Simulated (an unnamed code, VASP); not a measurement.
**One calculation of MnO2, two programs**

File INCAR:

```
ALGO = Normal
EDIFF = 1E-6
EDIFFG = -0.01
ENCUT = 520
GGA = PS
IBRION = 2
ISIF = 2
ISMEAR = -1
ISPIN = 2
LASPH = T
LCHARG = F
LMAXMIX = 4
LORBIT = 11
LREAL = F
LUSENCCL = F
LWAVE = F
MAGMOM = 4 0 0
NELM = 150
NSW = 60
PREC = Accurate
SIGMA = 0.05
```

The input KPOINTS:

```
k-points
0
Gamma
  9 9 5
```

File POSCAR:

```
MnO2
1.0
    2.8565781804      0.0000000000      0.0000000000
   -1.4282890902      2.4738692722      0.0000000000
    0.0000000000      0.0000000000      4.5093465777
Mn O
1 2
Direct
    0.0000000000      0.0000000000      0.5000000000
    0.3333333333      0.6666666667      0.7062925700
    0.6666666667      0.3333333333      0.2937074300
```

The input input.yaml:

```yaml
crystal:
  lattice:
    - [2.8565781804, 0.0, 0.0]
    - [-1.4282890902, 2.4738692722, 0.0]
    - [0.0, 0.0, 4.5093465777]
  atoms:
    - { symbol: Mn, position: [0.0, 0.0, 0.5], spin: 4.0 }
    - { symbol: O, position: [0.3333333333, 0.6666666667, 0.70629257] }
    - { symbol: O, position: [0.6666666667, 0.3333333333, 0.29370743] }
hamiltonian:
  xc: pbesol
  pseudopotentials: { kind: paw }
magnetization:
  spin_polarized: true
kpoints:
  mp_grid: { grid: [9, 9, 5] }
scf:
  occupations: { method: fermi_dirac, width: 0.05 }
output:
  forces: true
  stress: true
  eigenvalues: true
  write_density: true
  write_potential: true
  elf: true
  volumetric_format: npy
relax:
  f_tol: 0.01
  max_steps: 40
```

Alike in both runs: task relaxation of the atoms; functional PBEsol; k mesh 9 × 9 × 5; occupations fermi-dirac, width 0.05 eV; collinear spin.

```csv
,VASP,unnamed code
version,VASP 6.6.1,unnamed code
potentials or method,"VASP PAW PBE potentials, release 64 (Mn_pv, O)",unnamed-code PAW
plane-wave cutoff (eV),520,420
valence electrons in the cell,25,27
```

|  | VASP | unnamed code | unnamed code less VASP |
| --- | --- | --- | --- |
| gap on the k mesh at the Fermi level, each at its own relaxed structure (eV) | 0.67 | 0.69 | +0.023 |
| net moment per atom (μB) | 1.00 | 1.00 | 0.000 |
| size of the moment on the site where the two differ most (μB) | 2.83 | 2.48 | -0.351 |

VASP's potentials were made for PBE, not for PBEsol. Site moments also hang on the region over which each program counts them. VASP's potentials hold 25 valence electrons a cell and the unnamed code's 27, so a difference there can come from the potentials and not from the codes.

Noted on the unnamed code's run: odd divisions of the mesh miss points on the zone boundary, where band edges often lie, so the gap on the mesh can be too wide.

Run times:

- unnamed code: 20 s of wall time on 2 threads of an Intel Xeon at 2.5 GHz (Skylake/Cascade Lake), started by `dft run input.yaml --threads 2 --pin off --max-ram 5632MiB --backend cpu --events-out ev --progress --plain --runs-dir out`.

Each time is that of a single run on a host shared with other jobs, which can slow it. The unnamed code's time covers its whole relaxation, of 4 steps. The unnamed code was a development build. These times show the scale of the cost.
